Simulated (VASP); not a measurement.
# Be2Se (F-43m) in VASP: relaxation of cell and atoms with PBE

Aim: the relaxation of cell and atoms of Be2Se with PBE.

Program: VASP 6.6.1. These are calculated values, not measurements. Logs are shortened: lines on timing, memory, paths and dates and some standing lists are left out, and cuts for length are marked.

## Step 1: The cell of the first run

The structure is cubic, space group F-43m (No. 216). Conventional cell: a = 5.409 Å, b = 5.409 Å, c = 5.409 Å, α = 90.00°, β = 90.00°, γ = 90.00°. Within 3.1 Å of Be (site symmetry -43m) lie 4 Be at 2.34 Å and 4 Se at 2.34 Å. Within 3.1 Å of Be (site symmetry -43m) lie 4 Be at 2.34 Å and 6 Se at 2.70 Å. Se (site symmetry -43m) has 10 Be at 2.34 to 2.70 Å within 3.1 Å.

The cell was generated, and may not be a known phase.

## Step 2: Relaxation of cell and atoms, PBE

INCAR reads:

```
SYSTEM = Be2Se
ALGO = Normal
EDIFF = 1E-7
EDIFFG = -0.08
ENCUT = 600
GGA = PE
GGA_COMPAT = .False.
IBRION = 2
ISIF = 3
ISMEAR = 0
LASPH = .True.
LCHARG = .False.
LREAL = .False.
LWAVE = .False.
NELM = 120
NELMIN = 4
NSW = 36
PREC = Accurate
SIGMA = 0.2
```

KPOINTS reads:

```
k-points
0
Gamma
  6 6 6
  0 0 0
```

POSCAR reads:

```
Be2Se
1.0
    0.0000000000      2.7043587900      2.7043587900
    2.7043587900      0.0000000000      2.7043587900
    2.7043587900      2.7043587900      0.0000000000
Be Se
2 1
Direct
    0.2500000000      0.2500000000      0.2500000000
    0.5000000000      0.5000000000      0.5000000000
    0.0000000000      0.0000000000      0.0000000000
```

Potentials or basis: VASP PAW PBE potentials, release 64 (Be, Se).

Run with:

```
$ cat potpaw_PBE.64/Be/POTCAR potpaw_PBE.64/Se/POTCAR > POTCAR
$ mpirun -np 1 vasp_std > vasp.out
```

OUTCAR:

```text
SYSTEM = Be2Se
   EDIFF = 1E-7
   EDIFFG = -0.08
   ENCUT = 600
   GGA = PE
   IBRION = 2
   ISIF = 3
   ISMEAR = 0
   LASPH = .True.
   LREAL = .False.
   NELM = 120
   NELMIN = 4
   NSW = 36
   PREC = Accurate

 ion  position               nearest neighbor table
   1  0.250  0.250  0.250-   3 2.34   3 2.34   2 2.34   2 2.34   3 2.34   2 2.34   3 2.34   2 2.34

   2  0.500  0.500  0.500-   1 2.34   1 2.34   1 2.34   1 2.34
   3  0.000  0.000  0.000-   1 2.34   1 2.34   1 2.34   1 2.34

  LATTYP: Found a face centered cubic cell.
 ALAT       =     5.4087175800

  Lattice vectors:

 A1 = (   0.0000000000,   2.7043587900,   2.7043587900)
 A2 = (   2.7043587900,   0.0000000000,   2.7043587900)
 A3 = (   2.7043587900,   2.7043587900,   0.0000000000)

Analysis of symmetry for initial positions (statically):
=====================================================================
 Subroutine PRICEL returns:
 Original cell was already a primitive cell.

 Routine SETGRP: Setting up the symmetry group for a
 face centered cubic supercell.

 Subroutine GETGRP returns: Found 24 space group operations
 (whereof 24 operations were pure point group operations)
 out of a pool of 48 trial point group operations.

The static configuration has the point symmetry T_d .

Analysis of symmetry for dynamics (positions and initial velocities):
=====================================================================
 Subroutine PRICEL returns:
 Original cell was already a primitive cell.

 Routine SETGRP: Setting up the symmetry group for a
 face centered cubic supercell.

 Subroutine GETGRP returns: Found 24 space group operations
 (whereof 24 operations were pure point group operations)
 out of a pool of 48 trial point group operations.

The dynamic configuration has the point symmetry T_d .

 Subroutine INISYM returns: Found 24 space group operations
 (whereof 24 operations are pure point group operations),
 and found     1 'primitive' translations

----------------------------------------------------------------------------------------

                                     Primitive cell

  volume of cell :      39.5570

  direct lattice vectors                    reciprocal lattice vectors
     0.000000000  2.704358790  2.704358790    -0.184886710  0.184886710  0.184886710
     2.704358790  0.000000000  2.704358790     0.184886710 -0.184886710  0.184886710
     2.704358790  2.704358790  0.000000000     0.184886710  0.184886710 -0.184886710

  length of vectors
     3.824540878  3.824540878  3.824540878     0.320233176  0.320233176  0.320233176

  position of ions in fractional coordinates (direct lattice)
     0.250000000  0.250000000  0.250000000
     0.500000000  0.500000000  0.500000000
     0.000000000  0.000000000  0.000000000

  ion indices of the primitive-cell ions
   primitive index   ion index
                 1           1
                 2           2
                 3           3

----------------------------------------------------------------------------------------

 KPOINTS: k-points

Automatic generation of k-mesh.
 Grid dimensions read from file:
 generate k-points for:    6    6    6

 Generating k-lattice:

  Cartesian coordinates                     Fractional coordinates (reciprocal lattice)
    -0.030814452  0.030814452  0.030814452     0.166666667  0.000000000  0.000000000
     0.030814452 -0.030814452  0.030814452     0.000000000  0.166666667  0.000000000
     0.030814452  0.030814452 -0.030814452     0.000000000  0.000000000  0.166666667

  Length of vectors
     0.053372196  0.053372196  0.053372196

  Shift w.r.t. Gamma in fractional coordinates (k-lattice)
     0.000000000  0.000000000  0.000000000

 Subroutine IBZKPT returns following result:
 ===========================================

 Found     16 irreducible k-points:
[... 72 lines left out ...]
  volume of cell :       39.56
 maximum number of plane-waves:      1363
 NGX is ok and might be reduce to    32

--------------------------------------- Ionic step        1  -------------------------------------------

 number of electron      10.0000000 magnetization

 number of electron       9.9999999 magnetization

 Free energy of the ion-electron system (eV)
  ---------------------------------------------------
  ext. energy  EPLUGINS =         0.00000000
  ---------------------------------------------------
  free energy    TOTEN  =        -9.44612489 eV

  energy without entropy =       -9.41914772  energy(sigma->0) =       -9.43263631

 E-fermi :   6.8070     XC(G=0): -10.1738

 val. band max:        6.7993573574   @ k =  -0.3333   0.3333   0.1667
 cond. band min:       6.9117679783   @ k =  -0.3333   0.3333   0.1667
 fundamental gap:      0.1124106209
 Fermi energy:         6.8070333230

 k-point     1 :       0.0000    0.0000    0.0000
  band No.  band energies     occupation
      1      -9.7378      2.00000
      2       3.1882      2.00000
      3       3.1882      2.00000
      4       3.1882      2.00000
      5       4.8637      2.00000
      6       7.5474      0.00000
      7       7.5474      0.00000
      8       7.5474      0.00000
      9      11.8057      0.00000
[... 169 lines left out ...]
 k-point    16 :      -0.3333    0.5000    0.1667
  band No.  band energies     occupation
      1      -8.1475      2.00000
      2      -1.3206      2.00000
      3      -0.1188      2.00000
      4      -0.0136      2.00000
      5       5.3858      2.00000
      6       8.8372      0.00000
      7       9.1172      0.00000
      8      11.9688      0.00000
      9      12.7038      0.00000

------------------------ aborting loop because EDIFF is reached ----------------------------------------

  FORCE on cell =-STRESS in cart. coord.  units (eV):
  Direction    XX          YY          ZZ          XY          YZ          ZX
  --------------------------------------------------------------------------------------
  -------------------------------------------------------------------------------------
  Total        1.1953485      1.1953485      1.1953485      0.0000000      0.0000000      0.0000000
  in kB       48.4152517     48.4152517     48.4152517      0.0000000      0.0000000      0.0000000
  external PRESSURE =      48.4152517 kB  Pullay stress =       0.0000000 kB

 VOLUME and BASIS-vectors are now :
 -----------------------------------------------------------------------------
  energy-cutoff  :      600.00
  volume of cell :       39.56
      direct lattice vectors                 reciprocal lattice vectors
     0.000000000  2.704358790  2.704358790    -0.184886710  0.184886710  0.184886710
     2.704358790  0.000000000  2.704358790     0.184886710 -0.184886710  0.184886710
     2.704358790  2.704358790  0.000000000     0.184886710  0.184886710 -0.184886710

 POSITION                                       TOTAL-FORCE (eV/Angst)
 -----------------------------------------------------------------------------------
      1.35218      1.35218      1.35218         0.000000     -0.000000      0.000000
      2.70436      2.70436      2.70436         0.000000      0.000000      0.000000
      0.00000      0.00000      0.00000        -0.000000     -0.000000     -0.000000
 -----------------------------------------------------------------------------------
    total drift:                               -0.000000     -0.000000     -0.000000

  FREE ENERGIE OF THE ION-ELECTRON SYSTEM (eV)
  ---------------------------------------------------
  free  energy   TOTEN  =        -9.4461248921 eV

  energy  without entropy=       -9.4191477208  energy(sigma->0) =       -9.43263631

--------------------------------------- Ionic step        2  -------------------------------------------

 number of electron      10.0000001 magnetization

 Free energy of the ion-electron system (eV)
  ---------------------------------------------------
  ext. energy  EPLUGINS =         0.00000000
  ---------------------------------------------------
  free energy    TOTEN  =        -9.48593761 eV

  energy without entropy =       -9.45778020  energy(sigma->0) =       -9.47185891

 E-fermi :   6.2391     XC(G=0):  -9.9539

 val. band max:        6.2262139705   @ k =  -0.3333   0.3333   0.1667
 cond. band min:       6.2692031372   @ k =   0.5000   0.0000   0.0000
 fundamental gap:      0.0429891666
 Fermi energy:         6.2391120105

 k-point     1 :       0.0000    0.0000    0.0000
  band No.  band energies     occupation
      1      -9.9107      2.00000
      2       2.7306      2.00000
      3       2.7306      2.00000
      4       2.7306      2.00000
      5       3.9945      2.00000
      6       7.0640      0.00000
      7       7.0640      0.00000
      8       7.0640      0.00000
      9      11.1362      0.00000
[... 169 lines left out ...]
 k-point    16 :      -0.3333    0.5000    0.1667
  band No.  band energies     occupation
      1      -8.4933      2.00000
      2      -1.5388      2.00000
      3      -0.3527      2.00000
      4      -0.2813      2.00000
      5       4.8319      2.00000
      6       8.2743      0.00000
      7       8.4120      0.00000
      8      11.1727      0.00000
      9      11.8116      0.00000

------------------------ aborting loop because EDIFF is reached ----------------------------------------

  FORCE on cell =-STRESS in cart. coord.  units (eV):
  Direction    XX          YY          ZZ          XY          YZ          ZX
  --------------------------------------------------------------------------------------
  -------------------------------------------------------------------------------------
  Total        0.2184422      0.2184422      0.2184422     -0.0000000      0.0000000     -0.0000000
  in kB        8.3563658      8.3563658      8.3563658     -0.0000000      0.0000000     -0.0000000
  external PRESSURE =       8.3563658 kB  Pullay stress =       0.0000000 kB

 VOLUME and BASIS-vectors are now :
 -----------------------------------------------------------------------------
  energy-cutoff  :      600.00
  volume of cell :       41.88
      direct lattice vectors                 reciprocal lattice vectors
     0.000000000  2.756342681  2.756342681    -0.181399796  0.181399796  0.181399796
     2.756342681 -0.000000000  2.756342681     0.181399796 -0.181399796  0.181399796
     2.756342681  2.756342681 -0.000000000     0.181399796  0.181399796 -0.181399796

 POSITION                                       TOTAL-FORCE (eV/Angst)
 -----------------------------------------------------------------------------------
      1.37817      1.37817      1.37817        -0.000000     -0.000000     -0.000000
      2.75634      2.75634      2.75634        -0.000000     -0.000000     -0.000000
      5.51269      5.51269      5.51269         0.000000      0.000000      0.000000
 -----------------------------------------------------------------------------------
    total drift:                               -0.000000     -0.000000     -0.000000

  FREE ENERGIE OF THE ION-ELECTRON SYSTEM (eV)
  ---------------------------------------------------
  free  energy   TOTEN  =        -9.4859376122 eV

  energy  without entropy=       -9.4577802029  energy(sigma->0) =       -9.47185891

 reached required accuracy - stopping structural energy minimisation
```

Wall time 12 s (1 thread of Intel Xeon 8481C, shared host); peak memory 0.18 GiB.

Results:

| Item | Value |
| --- | --- |
| Free energy | -9.4859 eV |
| Relaxed volume | 13.96 Å³/atom |
| Relaxed cell | a = 3.898 Å, b = 3.898 Å, c = 3.898 Å, α = 60.00°, β = 60.00°, γ = 60.00° |
| Space group after relaxing (to 0.1 Å) | F-43m (No. 216) |
| Energy gained by relaxing | 13.3 meV/atom |
| Ionic steps | 2 |
| Pressure after relaxing | 0.8 GPa |
| Band gap on the k mesh | 0.04 eV (least direct gap 0.08 eV) |

The path:
| step | energy change (eV) | largest force (eV/Å) | pressure (GPa) | volume (Å³) |
| --- | --- | --- | --- | --- |
| 1 | 0.0000 | 0.0000 | 4.84 | 39.56 |
| 2 | -0.0398 | 0.0000 | 0.84 | 41.88 |

Final structure:
```
Be Se
1.0
     0.00000    2.75634    2.75634
     2.75634    0.00000    2.75634
     2.75634    2.75634    0.00000
Be Se
2 1
Direct
  0.25000 0.25000 0.25000
  0.50000 0.50000 0.50000
  0.00000 0.00000 0.00000
```

A k mesh can miss the band edges.
